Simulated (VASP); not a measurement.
Wanted: the native input for a VASP 6.6.1 run.

```
Task                   : single point
Functional             : PBE
Potentials or basis    : VASP PAW PBE potentials, release 64 (As, Se)
Cutoff                 : 500 eV
k mesh                 : 6 × 6 × 6
Occupations            : gaussian, width 0.1 eV
Spin                   : no spin polarisation
Dipole correction      : no
Further INCAR settings : ALGO = Normal; EDIFF = 1e-06; NBANDS = 22
```

The structure of As3Se2 lies in POSCAR:

```
As3Se2
1.0
    1.8876611872      1.0898416946      9.0256033788
   -1.8876611872      1.0898416946      9.0256033788
    0.0000000000     -2.1796833892      9.0256033788
As Se
3 2
Direct
    0.1912893495      0.1912893495      0.1912893495
    0.8087106505      0.8087106505      0.8087106505
    0.0000000000      0.0000000000      0.0000000000
    0.6076807334      0.6076807334      0.6076807334
    0.3923192666      0.3923192666      0.3923192666
```

The input as run:

INCAR

```
SYSTEM = As3Se2
ALGO = Normal
EDIFF = 1E-6
ENCUT = 500
GGA = PE
GGA_COMPAT = .False.
ISIF = 2
ISMEAR = 0
LASPH = .True.
LCHARG = .False.
LREAL = .False.
LWAVE = .False.
NBANDS = 22
NELM = 120
PREC = Accurate
SIGMA = 0.1
```

KPOINTS

```
k-points
0
Gamma
  6 6 6
  0 0 0
```

Potentials or basis: VASP PAW PBE potentials, release 64 (As, Se).

Run with:

```sh
$ cat potpaw_PBE.64/As/POTCAR potpaw_PBE.64/Se/POTCAR > POTCAR
$ mpirun -np 1 vasp_std > vasp.out
```

It gave:

* Pressure: 0.2 GPa
* Largest force: 0.047 eV/Å
* Band gap on the k mesh: zero (an odd number of electrons rules out a gap without spin polarisation)

Caveat: an odd number of electrons without spin polarisation forces a metal; a magnetic or distorted state may lie lower.

It took 5.3 min on 1 thread of Intel Xeon 8481C, with other jobs on the host, peak memory 0.66 GiB.
